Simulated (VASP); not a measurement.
# GaAs (F-43m) in VASP: notebook

Runs on GaAs. Level: LDA. Tasks: single point, relaxation of cell and atoms.

Everything below comes from runs of VASP 6.6.1. Logs are shortened: lines on timing, memory, paths and dates and some standing lists are left out, and cuts for length are marked.

## Step 1: The cell of the first run

Symmetry: F-43m, No. 216, cubic system. The conventional cell has a = 5.603 Å, b = 5.603 Å, c = 5.603 Å, α = 90.00°, β = 90.00°, γ = 90.00°. Ga (site symmetry -43m) has 4 As at 2.43 Å within 3.2 Å. As (site symmetry -43m) has 4 Ga at 2.43 Å within 3.2 Å.

## Step 2: Single point, LDA

File INCAR:

```
  PREC = Accurate
  ENCUT = 520
  EDIFF = 1E-6
  ISMEAR = 0
  SIGMA = 0.02
  LREAL = F
  LASPH = T
  NELM = 60
  ALGO = Normal
  ISIF = 2
  LWAVE = F
  LCHARG = F
  NBANDS = 16
```

File KPOINTS:

```
regular mesh
0
Gamma
  12 12 12
```

File POSCAR:

```
GaAs
1.0
    0.0000000000      2.8016907859      2.8016907859
    2.8016907859      0.0000000000      2.8016907859
    2.8016907859      2.8016907859      0.0000000000
Ga As
1 1
Direct
    0.0000000000      0.0000000000      0.0000000000
    0.7500000000      0.7500000000      0.7500000000
```

Potentials or basis: VASP PAW LDA potentials, release 64 (Ga_d, As).

The run is started by

```bash
$ cat potpaw_LDA.64/Ga_d/POTCAR potpaw_LDA.64/As/POTCAR > POTCAR
$ mpirun -np 1 vasp_std > vasp.out
```

OUTCAR:

```text
PREC = Accurate
   ENCUT = 520
   EDIFF = 1E-6
   ISMEAR = 0
   LREAL = F
   LASPH = T
   NELM = 60
   ISIF = 2

 ion  position               nearest neighbor table
   1  0.000  0.000  0.000-   2 2.43   2 2.43   2 2.43   2 2.43
   2  0.750  0.750  0.750-   1 2.43   1 2.43   1 2.43   1 2.43

  LATTYP: Found a face centered cubic cell.
 ALAT       =     5.6033815718

  Lattice vectors:

 A1 = (   0.0000000000,   2.8016907859,   2.8016907859)
 A2 = (   2.8016907859,   0.0000000000,   2.8016907859)
 A3 = (   2.8016907859,   2.8016907859,   0.0000000000)

Analysis of symmetry for initial positions (statically):
=====================================================================
 Subroutine PRICEL returns:
 Original cell was already a primitive cell.

 Routine SETGRP: Setting up the symmetry group for a
 face centered cubic supercell.

 Subroutine GETGRP returns: Found 24 space group operations
 (whereof 24 operations were pure point group operations)
 out of a pool of 48 trial point group operations.

The static configuration has the point symmetry T_d .

Analysis of symmetry for dynamics (positions and initial velocities):
=====================================================================
 Subroutine PRICEL returns:
 Original cell was already a primitive cell.

 Routine SETGRP: Setting up the symmetry group for a
 face centered cubic supercell.

 Subroutine GETGRP returns: Found 24 space group operations
 (whereof 24 operations were pure point group operations)
 out of a pool of 48 trial point group operations.

The dynamic configuration has the point symmetry T_d .

 Subroutine INISYM returns: Found 24 space group operations
 (whereof 24 operations are pure point group operations),
 and found     1 'primitive' translations

----------------------------------------------------------------------------------------

                                     Primitive cell

  volume of cell :      43.9836

  direct lattice vectors                    reciprocal lattice vectors
     0.000000000  2.801690786  2.801690786    -0.178463663  0.178463663  0.178463663
     2.801690786  0.000000000  2.801690786     0.178463663 -0.178463663  0.178463663
     2.801690786  2.801690786  0.000000000     0.178463663  0.178463663 -0.178463663

  length of vectors
     3.962189107  3.962189107  3.962189107     0.309108131  0.309108131  0.309108131

  position of ions in fractional coordinates (direct lattice)
     0.000000000  0.000000000  0.000000000
     0.750000000  0.750000000  0.750000000

  ion indices of the primitive-cell ions
   primitive index   ion index
                 1           1
                 2           2

----------------------------------------------------------------------------------------

 KPOINTS: regular mesh

Automatic generation of k-mesh.
 Grid dimensions read from file:
 generate k-points for:   12   12   12

 Generating k-lattice:

  Cartesian coordinates                     Fractional coordinates (reciprocal lattice)
    -0.014871972  0.014871972  0.014871972     0.083333333  0.000000000  0.000000000
     0.014871972 -0.014871972  0.014871972     0.000000000  0.083333333  0.000000000
     0.014871972  0.014871972 -0.014871972     0.000000000  0.000000000  0.083333333

  Length of vectors
     0.025759011  0.025759011  0.025759011

  Shift w.r.t. Gamma in fractional coordinates (k-lattice)
     0.000000000  0.000000000  0.000000000

 Subroutine IBZKPT returns following result:
 ===========================================

 Found     72 irreducible k-points:

 Following reciprocal coordinates:
            Coordinates               Weight
  0.000000  0.000000  0.000000      1.000000
  0.083333  0.000000  0.000000      8.000000
  0.166667  0.000000  0.000000      8.000000
  0.250000  0.000000  0.000000      8.000000
  0.333333  0.000000  0.000000      8.000000
  0.416667  0.000000  0.000000      8.000000
[... 16 lines left out ...]
  0.500000  0.166667  0.000000     24.000000
 -0.416667  0.166667  0.000000     24.000000
 [... further k-points ...]
   k-points           NKPTS =     72   k-points in BZ     NKDIM =     72   number of bands    NBANDS=     16
   number of dos      NEDOS =    301   number of ions     NIONS =      2
   total plane-waves  NPLWV =  27000
   dimension x,y,z NGX =    30 NGY =   30 NGZ =   30
   dimension x,y,z NGXF=    60 NGYF=   60 NGZF=   60
   ions per type =               1   1
   NGX,Y,Z   is equivalent  to a cutoff of  12.59, 12.59, 12.59 a.u.
   NGXF,Y,Z  is equivalent  to a cutoff of  25.17, 25.17, 25.17 a.u.
 SYSTEM =  unknown system
   PREC   = accura    normal or accurate (medium, high low for compatibility)
   ISTART =      0    job   : 0-new  1-cont  2-samecut
   ICHARG =      2    charge: 1-file 2-atom 10-const
   ISPIN  =      1    spin polarized calculation?
   LNONCOLLINEAR =      F non collinear calculations
   LSORBIT =      F    spin-orbit coupling
   LASPH  =      T    aspherical Exc in radial PAW
   ENCUT  =  520.0 eV  38.22 Ry    6.18 a.u.   7.37  7.37  7.37*2*pi/ulx,y,z
   NELM   =     60;   NELMIN=  2; NELMDL= -5     # of ELM steps
   EDIFF  = 0.1E-05   stopping-criterion for ELM
   LREAL  =      F    real-space projection
   EDIFFG = 0.1E-04   stopping-criterion for IOM
   NSW    =      0    number of steps for IOM
   IBRION =     -1    ionic relax: 0-MD 1-quasi-New 2-CG
   NFREE  =      0    steps in history (QN), initial steepest desc. (CG)
   ISIF   =      2    stress and relaxation
   ISYM   =      2    0-nonsym 1-usesym 2-fastsym
   POTIM  = 0.5000    time-step for ionic-motion
   TEBEG  =    0.0;   TEEND  =   0.0 temperature during run
   PSTRESS=    0.0 pullay stress
   NELECT =      18.0000    total number of electrons
   NUPDOWN=      -1.0000    fix difference up-down
   EMIN   =  10.00;   EMAX   =-10.00  energy-range for DOS
   EFERMI =   0.00;   METHOD = LEGACY
   ISMEAR =     0;   SIGMA  =   0.02  broadening in eV -4-tet -1-fermi 0-gaus
   EFERMI_NEDOS =   21; number of points for ismear=-14 and -15
   IALGO  =     38    algorithm
   IMIX   =      4    mixing-type and parameters
     AMIX     =   0.40;   BMIX     =  1.00
     AMIX_MAG =   1.60;   BMIX_MAG =  1.00
  volume/ion in A,a.u.               =      21.99       148.41
  Fermi-wavevector in a.u.,A,eV,Ry     =   1.215445  2.296859 20.099990  1.477308
  Thomas-Fermi vector in A             =   2.350832
   LORBIT       =      0    0 simple, 1 ext, 2 COOP (PROOUT), +10 PAW based schemes
   GGA     = CA    functional components
   LHFCALC =     F    Hartree Fock is set to
   AEXX    =    0.0000 exact exchange contribution
   IVDW    =     0    specifies the selected vdW correction
   LEPSILON=     F    determine dielectric tensor
   LRPA    =     F    only Hartree local field effects (RPA)
 non-spin polarized calculation
 Gauss-broadening in eV      SIGMA  =   0.02
  energy-cutoff  :      520.00
  volume of cell :       43.98
 maximum number of plane-waves:      1243
 NGX is ok and might be reduce to    30
   NGX = 15   NGY = 15   NGZ = 15

 number of electron      18.0000013 magnetization

 Free energy of the ion-electron system (eV)
  ---------------------------------------------------
  ext. energy  EPLUGINS =         0.00000000
  ---------------------------------------------------
  free energy    TOTEN  =        -9.64202534 eV

  energy without entropy =       -9.64202534  energy(sigma->0) =       -9.64202534

 E-fermi :   4.2131     XC(G=0): -10.0314

 val. band max:        4.0595174090   @ k =   0.0000   0.0000   0.0000
 cond. band min:       4.5949214042   @ k =   0.0000   0.0000   0.0000
 fundamental gap:      0.5354039952
 Fermi energy:         4.2130989285

 k-point     1 :       0.0000    0.0000    0.0000
  band No.  band energies     occupation
      1     -10.9184      2.00000
      2     -10.9184      2.00000
      3     -10.9184      2.00000
      4     -10.8335      2.00000
      5     -10.8335      2.00000
      6      -8.9002      2.00000
[... 8 lines left out ...]
     15      14.2986      0.00000
     16      14.2986      0.00000

 k-point     2 :       0.0833    0.0000    0.0000
  band No.  band energies     occupation
      1     -10.9252      2.00000
      2     -10.9166      2.00000
      3     -10.9166      2.00000
      4     -10.8336      2.00000
      5     -10.8336      2.00000
      6      -8.8152      2.00000
[... 8 lines left out ...]
     15      13.7026      0.00000
     16      13.7026      0.00000

 k-point     3 :       0.1667    0.0000    0.0000
  band No.  band energies     occupation
      1     -10.9429      2.00000
      2     -10.9120      2.00000
      3     -10.9120      2.00000
      4     -10.8337      2.00000
      5     -10.8337      2.00000
      6      -8.5676      2.00000
[... 8 lines left out ...]
     15      13.1268      0.00000
     16      13.1268      0.00000

 k-point     4 :       0.2500    0.0000    0.0000
  band No.  band energies     occupation
      1     -10.9650      2.00000
      2     -10.9062      2.00000
      3     -10.9062      2.00000
      4     -10.8332      2.00000
      5     -10.8332      2.00000
      6      -8.1807      2.00000
[... 8 lines left out ...]
     15      13.1086      0.00000
     16      13.1086      0.00000

 k-point     5 :       0.3333    0.0000    0.0000
  band No.  band energies     occupation
      1     -10.9853      2.00000
      2     -10.9014      2.00000
      3     -10.9014      2.00000
      4     -10.8318      2.00000
      5     -10.8318      2.00000
      6      -7.7049      2.00000
[... 8 lines left out ...]
     15      13.7653      0.00000
     16      13.7653      0.00000

 k-point     6 :       0.4167    0.0000    0.0000
  band No.  band energies     occupation
      1     -10.9993      2.00000
      2     -10.8985      2.00000
      3     -10.8985      2.00000
      4     -10.8302      2.00000
      5     -10.8302      2.00000
      6      -7.2549      2.00000
[... 8 lines left out ...]
     15      14.9389      0.00000
     16      14.9389      0.00000

 k-point     7 :       0.5000    0.0000    0.0000
  band No.  band energies     occupation
      1     -11.0042      2.00000
      2     -10.8975      2.00000
      3     -10.8975      2.00000
      4     -10.8294      2.00000
      5     -10.8294      2.00000
      6      -7.0519      2.00000
[... 8 lines left out ...]
     15      16.0107      0.00000
     16      16.0107      0.00000

 k-point     8 :       0.0833    0.0833    0.0000
  band No.  band energies     occupation
      1     -10.9293      2.00000
      2     -10.9150      2.00000
      3     -10.9150      2.00000
      4     -10.8349      2.00000
      5     -10.8326      2.00000
      6      -8.7870      2.00000
[... 8 lines left out ...]
     15      12.9179      0.00000
     16      14.4122      0.00000

 k-point     9 :       0.1667    0.0833    0.0000
  band No.  band energies     occupation
      1     -10.9435      2.00000
      2     -10.9112      2.00000
      3     -10.9104      2.00000
      4     -10.8363      2.00000
      5     -10.8318      2.00000
      6      -8.5936      2.00000
[... 8 lines left out ...]
     15      13.0438      0.00000
     16      14.0642      0.00000
[... 172 lines left out ...]
 k-point    19 :       0.1667    0.1667    0.0000
  band No.  band energies     occupation
      1     -10.9558      2.00000
      2     -10.9056      2.00000
      3     -10.9056      2.00000
      4     -10.8394      2.00000
      5     -10.8301      2.00000
      6      -8.4570      2.00000
[... 8 lines left out ...]
     15      13.6385      0.00000
     16      14.7523      0.00000

 k-point    20 :       0.2500    0.1667    0.0000
  band No.  band energies     occupation
      1     -10.9722      2.00000
      2     -10.9002      2.00000
      3     -10.8993      2.00000
      4     -10.8419      2.00000
      5     -10.8286      2.00000
      6      -8.1690      2.00000
[... 8 lines left out ...]
     15      14.5260      0.00000
     16      14.7502      0.00000

 k-point    21 :       0.3333    0.1667    0.0000
  band No.  band energies     occupation
      1     -10.9884      2.00000
      2     -10.8963      2.00000
      3     -10.8937      2.00000
      4     -10.8426      2.00000
      5     -10.8274      2.00000
      6      -7.7590      2.00000
[... 8 lines left out ...]
     15      14.7790      0.00000
     16      15.0696      0.00000

 k-point    22 :       0.4167    0.1667    0.0000
  band No.  band energies     occupation
      1     -11.0014      2.00000
      2     -10.8941      2.00000
      3     -10.8900      2.00000
      4     -10.8410      2.00000
      5     -10.8269      2.00000
      6      -7.2932      2.00000
[... 8 lines left out ...]
     15      15.0308      0.00000
     16      15.9466      0.00000

 k-point    23 :       0.5000    0.1667    0.0000
  band No.  band energies     occupation
      1     -11.0085      2.00000
      2     -10.8932      2.00000
      3     -10.8887      2.00000
      4     -10.8378      2.00000
      5     -10.8279      2.00000
      6      -6.9175      2.00000
[... 8 lines left out ...]
     15      15.6377      0.00000
     16      16.0383      0.00000

 k-point    24 :      -0.4167    0.1667    0.0000
  band No.  band energies     occupation
      1     -11.0085      2.00000
      2     -10.8935      2.00000
      3     -10.8896      2.00000
      4     -10.8345      2.00000
      5     -10.8306      2.00000
      6      -6.8559      2.00000
[... 8 lines left out ...]
     15      14.4883      0.00000
     16      15.1638      0.00000

 [... further k-points ...]
[... 5 lines left out ...]
  --------------------------------------------------------------------------------------
  -------------------------------------------------------------------------------------
  Total        0.0866745      0.0866745      0.0866745      0.0000000      0.0000000      0.0000000
  in kB        3.1572654      3.1572654      3.1572654      0.0000000      0.0000000      0.0000000
  external PRESSURE =       3.1572654 kB  Pullay stress =       0.0000000 kB

 VOLUME and BASIS-vectors are now :
 -----------------------------------------------------------------------------
  energy-cutoff  :      520.00
  volume of cell :       43.98
      direct lattice vectors                 reciprocal lattice vectors
     0.000000000  2.801690786  2.801690786    -0.178463663  0.178463663  0.178463663
     2.801690786  0.000000000  2.801690786     0.178463663 -0.178463663  0.178463663
     2.801690786  2.801690786  0.000000000     0.178463663  0.178463663 -0.178463663

 POSITION                                       TOTAL-FORCE (eV/Angst)
 -----------------------------------------------------------------------------------
      0.00000      0.00000      0.00000        -0.000000     -0.000000     -0.000000
      4.20254      4.20254      4.20254         0.000000      0.000000      0.000000
 -----------------------------------------------------------------------------------
    total drift:                                0.000000      0.000000      0.000000

  FREE ENERGIE OF THE ION-ELECTRON SYSTEM (eV)
  ---------------------------------------------------
  free  energy   TOTEN  =        -9.6420253441 eV

  energy  without entropy=       -9.6420253441  energy(sigma->0) =       -9.64202534
```

Wall time 21 s (1 thread of Intel Xeon 6975P-C (Granite Rapids), shared host); peak memory 0.18 GiB.

Results:

* Free energy: -9.6420 eV
* Pressure: 0.3 GPa
* Band gap on the k mesh: 0.54 eV, direct

## Step 3: Relaxation of cell and atoms, LDA

File INCAR:

```
SYSTEM = GaAs
ALGO = Normal ; EDIFF = 1E-6
EDIFFG = -0.005 ; ENCUT = 600
GGA = CA ; IBRION = 2
ISIF = 3 ; ISMEAR = 0
LASPH = .TRUE. ; LCHARG = .FALSE.
LREAL = .FALSE. ; LWAVE = .FALSE.
NELM = 60 ; NSW = 100
PREC = Accurate ; SIGMA = 0.02
```

File KPOINTS:

```
k-points
0
G
  12 12 12
  0 0 0
```

POSCAR is that of step 2.

Potentials or basis: VASP PAW LDA potentials, release 64 (Ga_d, As).

The run is started by

```bash
$ cat potpaw_LDA.64/Ga_d/POTCAR potpaw_LDA.64/As/POTCAR > POTCAR
$ mpirun -np 1 vasp_std > vasp.out
```

Wall time 28 s (1 thread of Intel Xeon 6975P-C (Granite Rapids), shared host); peak memory 0.2 GiB.

It converged, with:

| Item | Value |
| --- | --- |
| Free energy | -9.6421 eV |
| Relaxed volume | 22.08 Å³/atom |
| Relaxed cell | a = 3.967 Å, b = 3.967 Å, c = 3.967 Å, α = 60.00°, β = 60.00°, γ = 60.00° |
| Space group after relaxing (to 0.05 Å) | F-43m (No. 216) |
| Energy gained by relaxing | 0.1 meV/atom |
| Ionic steps | 3 |
| Pressure after relaxing | 0.0 GPa |
| Band gap on the k mesh | 0.50 eV, direct |

Step by step:
| step | energy change (eV) | largest force (eV/Å) | pressure (GPa) | volume (Å³) |
| --- | --- | --- | --- | --- |
| 1 | 0.0000 | 0.0000 | 0.29 | 43.98 |
| 2 | -0.0001 | 0.0000 | -0.19 | 44.24 |
| 3 | -0.0002 | 0.0000 | 0.01 | 44.16 |

Final structure:
```
Ga As
1.0
     0.00000    2.80543    2.80543
     2.80543    0.00000    2.80543
     2.80543    2.80543    0.00000
Ga As
1 1
Cartesian
  0.0000 0.0000 0.0000
  4.2081 4.2081 4.2081
```

Levels at points of the mesh, in eV from the valence-band top:
```
           k point  band 7  band 8  band 9  band 10  band 11  band 12
(0.00, 0.00, 0.00)    0.00    0.00    0.00     0.50     3.68     3.68
(0.50, 0.00, 0.00)   -6.82   -1.18   -1.18     0.93     4.59     4.59
(0.50, 0.50, 0.00)   -6.98   -2.77   -2.77     1.30     1.54    10.23
```
